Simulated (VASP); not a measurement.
A run of VASP 6.6.1:

File INCAR:

```
PREC     = Accurate       # precision mode
ENCUT    = 500            # plane-wave cutoff, eV
EDIFF    = 1E-6           # SCF threshold, eV
ISMEAR   = 0              # smearing method
SIGMA    = 0.1            # smearing width, eV
LREAL    = F              # projectors in reciprocal space
LASPH    = T              # aspherical terms in the spheres
NELM     = 120            # most SCF steps
ALGO     = Normal         # electronic algorithm
ISIF     = 2              # what is computed and relaxed
LWAVE    = F              # write WAVECAR
LCHARG   = T              # write CHGCAR
GGA      = CA             # functional
LELF     = T              # ELF
LVHAR    = T            
NBANDS   = 11             # bands
GGA_COMPAT= F
```

File KPOINTS:

```
regular mesh
0
Gamma
  6 6 6
```

POSCAR

```
Si
1.0
    0.0000000000      2.7200000000      2.7200000000
    2.7200000000      0.0000000000      2.7200000000
    2.7200000000      2.7200000000      0.0000000000
Si
2
Direct
    0.0000000000      0.0000000000      0.0000000000
    0.2500000000      0.2500000000      0.2500000000
```

Potentials or basis: VASP PAW LDA potentials, release 64 (Si).

Run with:

```console
$ cat potpaw_LDA.64/Si/POTCAR > POTCAR
$ mpirun -np 1 vasp_std > vasp.out
```

Hardware: 1 thread of Intel Xeon 8481C (shared host).

Question: Estimate the wall time of this run.

Answer: It took 8.8 s on 1 thread of Intel Xeon 8481C, on a shared host, peak memory 0.13 GiB. Counts: scf iterations 11, k points 16.
